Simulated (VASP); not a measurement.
The system is NiO2.

```
Ni O
1.0
     2.74819    0.00000    0.00000
    -1.37410    2.38000    0.00000
     0.00000    0.00000    4.56046
Ni O
1 2
Direct
  0.00000 0.00000 0.50000
  0.66667 0.33333 0.70390
  0.33333 0.66667 0.29610
```

| Quantity | Value |
| --- | --- |
| Program | VASP 6.6.1 |
| Task | relaxation of shape and atoms at fixed volume |
| Functional | r2SCAN |
| Potentials or basis | VASP PAW PBE potentials, release 64 (Ni_sv_GW, O) |
| Cutoff | 770 eV |
| k mesh | 12 × 12 × 6 |
| Occupations | gaussian, width 0.02 eV |
| Spin | no spin polarisation |

At the start: pressure 7.8 GPa; volume 9.94 Å³/atom.

Where does the relaxation end?

Over 5 steps the energy falls by 7.9 meV/atom; space group P-3m1 (No. 164, to 0.1 Å) before and after.

Step by step:
```csv
step,energy change (eV),largest force (eV/Å),pressure (GPa),volume (Å³)
1,0.0000,0.5274,7.77,29.83
2,-0.0188,0.0214,2.79,29.83
3,-0.0196,0.1143,1.47,29.83
4,-0.0234,0.0428,0.63,29.83
5,-0.0238,0.0073,0.27,29.83
```

Final structure:
```cif
data_structure
_symmetry_space_group_name_H-M 'P 1'
_symmetry_Int_Tables_number 1
_cell_length_a 2.7809
_cell_length_b 2.7809
_cell_length_c 4.4538
_cell_angle_alpha 90.000
_cell_angle_beta 90.000
_cell_angle_gamma 120.000
_cell_volume 29.83
loop_
_atom_site_label
_atom_site_type_symbol
_atom_site_fract_x
_atom_site_fract_y
_atom_site_fract_z
_atom_site_occupancy
Ni1 Ni 0.00000 0.00000 0.50000 1
O1 O 0.66667 0.33333 0.71091 1
O2 O 0.33333 0.66667 0.28909 1
```

Caveat: the PAW data sets were made with another functional, which shifts forces and pressure a little; the run has no spin polarisation.

Run time: the r2SCAN cell relaxation behind this (3 atoms in its input) took 30 min on one MPI rank of Intel Xeon 6975P-C (Granite Rapids). Command: `mpirun -np 1 vasp_std > vasp.out`. The host was shared with other jobs, which can slow a run.
